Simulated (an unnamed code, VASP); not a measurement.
# Ru: VASP beside the unnamed code

```xyz
2
Lattice="2.6759 0.0000 0.0000 -1.3380 2.3174 0.0000 0.0000 0.0000 4.2262" Properties=species:S:1:pos:R:3 pbc="T T T"
Ru    0.0000    1.5450    1.0566
Ru    1.3380    0.7725    3.1697
```

Alike in both runs: functional LDA; k mesh 15 × 15 × 8; occupations fermi-dirac, width 0.15 eV; no spin polarisation.

The unnamed code relaxed the structure, and its values are those at the end. VASP's run is a single point on that final structure, the one shown.

|  | VASP | unnamed code |
| --- | --- | --- |
| version | VASP 6.6.1 | unnamed code |
| potentials or method | VASP PAW LDA potentials, release 64 (Ru_pv), cutoff 520 eV | scalar-relativistic, plane waves, PAW |
| valence electrons in the cell | 28 | 32 |

|  | VASP | unnamed code | unnamed code less VASP |
| --- | --- | --- | --- |
| gap on the k mesh at the Fermi level (eV) | none | none | - |
| pressure (GPa) | 0.9 | 0.0 | -0.94 |

LDA's correlation is that of Perdew and Zunger in VASP and of Perdew and Wang (1992) in the unnamed code. A gap of «none» marks a metal or a gap that the smearing closes. VASP's potentials hold 28 valence electrons a cell and the unnamed code's 32, so a difference there can come from the potentials and not from the codes.

Cost of the runs:

|  | VASP | unnamed code |
| --- | --- | --- |
| wall time | not given | 7.8 s |
| run on | 1 core | 4 threads |
| processor | Intel Xeon 6975P-C (Granite Rapids) | Intel Xeon Platinum 8259CL (Skylake/Cascade Lake) |
| launch command | `mpirun -np 1 vasp_std > vasp.out` | `dft run input.yaml --threads 4 --pin off --max-ram 10240MiB --backend cpu --events-out ev --progress --plain --runs-dir out` |

Each time is that of a single run on a host shared with other jobs, which can slow it. The unnamed code's time covers its whole relaxation, of 4 steps. The unnamed code was a development build.
